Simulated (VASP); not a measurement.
Here is a VASP 6.6.1 calculation.

Contents of INCAR:

```
  PREC = Accurate
  ENCUT = 520
  EDIFF = 1E-8
  ISMEAR = -1
  SIGMA = 0.05
  LREAL = F
  LASPH = T
  NELM = 120
  ALGO = Normal
  ISIF = 2
  LWAVE = F
  LCHARG = F
  GGA = PS
  LEFG = T
  NBANDS = 15
  GGA_COMPAT = F
```

File KPOINTS:

```
Automatic mesh
0
Gamma
  15 15 9
```

The input POSCAR:

```
Os
1.0
    2.7340999755      0.0000000000      0.0000000000
   -1.3670499878      2.3678000353      0.0000000000
    0.0000000000      0.0000000000      4.4492910000
Os
2
Direct
    0.3333333333      0.6666666667      0.2500000000
    0.6666666667      0.3333333333      0.7500000000
```

Potentials or basis: VASP PAW PBE potentials, release 64 (Os).

The run is started by

```bash
$ cat potpaw_PBE.64/Os/POTCAR > POTCAR
$ mpirun -np 1 vasp_std > vasp.out
```

Task: What does it give for the pressure?

Result: -14.4 GPa.

Task: What does it give for the band gap on the k mesh?

Result: Zero (bands 8 and 9 overlap by 3.85 eV).

Stress tensor (GPa, compression positive):
```
 -8.79   0.00   0.00
  0.00  -8.79   0.00
  0.00   0.00 -25.52
```

Caveat: the cell differs from its parent crystal (zz strain of +3 %); the stress differs along the axes, from -26 to -9 GPa; without QUAD_EFG the Cq values of the log hold for a quadrupole moment of 1 mb, not for the nuclei; the PAW data sets were made with another functional, which shifts forces and pressure a little; spin-orbit coupling is left out, which moves the levels of the heavy elements.

Run time: the VASP run behind this (2 atoms in its input) needed 73 s of wall time on one MPI rank of Intel Xeon 8481C. The host was shared, so the time is rough.
